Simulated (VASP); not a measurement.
The system is TaTe.

```xyz
2
Lattice="3.6169 0.0000 0.0000 0.0000 3.6169 0.0000 0.0000 0.0000 3.6169" Properties=species:S:1:pos:R:3 pbc="T T T"
Ta    0.0000    0.0000    0.0000
Te    1.8085    1.8085    1.8085
```

```yaml
Program: VASP 6.6.1
Task: relaxation of cell and atoms
Functional: BLYP
Potentials_or_basis: VASP PAW PBE potentials, release 64 (Ta_pv, Te)
Cutoff: 500 eV
k_mesh: 7 × 7 × 7
Occupations: fermi-dirac, width 0.05 eV
Spin: no spin polarisation
```

At the start: pressure -9.5 GPa; volume 23.66 Å³/atom.

Q: How do energy, volume and symmetry change on relaxing?

A: Over 4 steps the energy falls by 76.1 meV/atom and the volume is 21.34 Å³/atom (-9.8 %); space group Pm-3m (No. 221, to 0.1 Å) before and after.

Step by step:
```csv
step,energy change (eV),largest force (eV/Å),pressure (GPa),volume (Å³)
1,0.0000,0.0000,-9.49,47.32
2,0.0461,0.0000,16.29,38.36
3,-0.1520,0.0000,-0.25,42.77
4,-0.1521,0.0000,-0.01,42.68
```

Final structure:
```cif
data_structure
_symmetry_space_group_name_H-M 'P 1'
_symmetry_Int_Tables_number 1
_cell_length_a 3.4948
_cell_length_b 3.4948
_cell_length_c 3.4948
_cell_angle_alpha 90.000
_cell_angle_beta 90.000
_cell_angle_gamma 90.000
_cell_volume 42.68
loop_
_atom_site_label
_atom_site_type_symbol
_atom_site_fract_x
_atom_site_fract_y
_atom_site_fract_z
_atom_site_occupancy
Ta1 Ta 0.00000 0.00000 0.00000 1
Te1 Te 0.50000 0.50000 0.50000 1
```

Caveat: the PAW data sets were made with another functional, which shifts forces and pressure a little; an odd number of electrons without spin polarisation forces a metal; a magnetic or distorted state may lie lower.

Run time: the BLYP cell relaxation behind this (2 atoms in its input) took 1.7 min of wall time on one MPI rank of Intel Xeon 8481C. Launch command: `mpirun -np 1 vasp_std > vasp.out`. The host was shared with other jobs, which can slow a run.
